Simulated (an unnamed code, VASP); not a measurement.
# OsIF in VASP and in the unnamed code

```
CELL_PARAMETERS angstrom
3.77032 0.00000 0.00000
-1.88516 3.26519 0.00000
0.00000 0.00000 29.52740
ATOMIC_POSITIONS crystal
Os 0.00000 0.00000 0.30785
F 0.33333 0.66667 0.34137
I 0.66667 0.33333 0.26518
```

Alike in both runs: task single point; functional LDA; k mesh 12 × 12 × 1; no spin polarisation.

```csv
,VASP,unnamed code
version,VASP 6.6.1,unnamed code
potentials or method,"VASP PAW LDA potentials, release 64 (Os, F, I)","plane waves, PAW"
plane-wave cutoff (eV),520,420
occupations,"gaussian, width 0.01 eV",fixed
valence electrons in the cell,22,40
```

|  | VASP | unnamed code | unnamed code less VASP |
| --- | --- | --- | --- |
| gap on the k mesh at the Fermi level (eV) | 1.27 | 1.29 | +0.014 |
| rms of the force components (eV/Å) | 0.304 | 0.319 | +0.0151 |

LDA's correlation is that of Perdew and Zunger in VASP and of Perdew and Wang (1992) in the unnamed code. Atom by atom the forces differ by 0.016 eV/Å (rms over components). VASP's potentials hold 22 valence electrons a cell and the unnamed code's 40, so a difference there can come from the potentials and not from the codes.

Spin-orbit coupling is off throughout.

Time and hardware:

|  | VASP | unnamed code |
| --- | --- | --- |
| wall time | not given | 11 s |
| run on | 1 core | 4 threads |
| processor | Intel Xeon 6975P-C (Granite Rapids) | Arm Neoverse N1 |
| launch command | `mpirun -np 1 vasp_std > vasp.out` | `dft run input.yaml --threads 4 --pin off --max-ram 5529MiB --backend cpu --events-out ev --progress --plain --runs-dir out` |

Each run was timed once on a shared host, so it is rough. A run may also have computed things that aren't shown. The unnamed code was a development build.
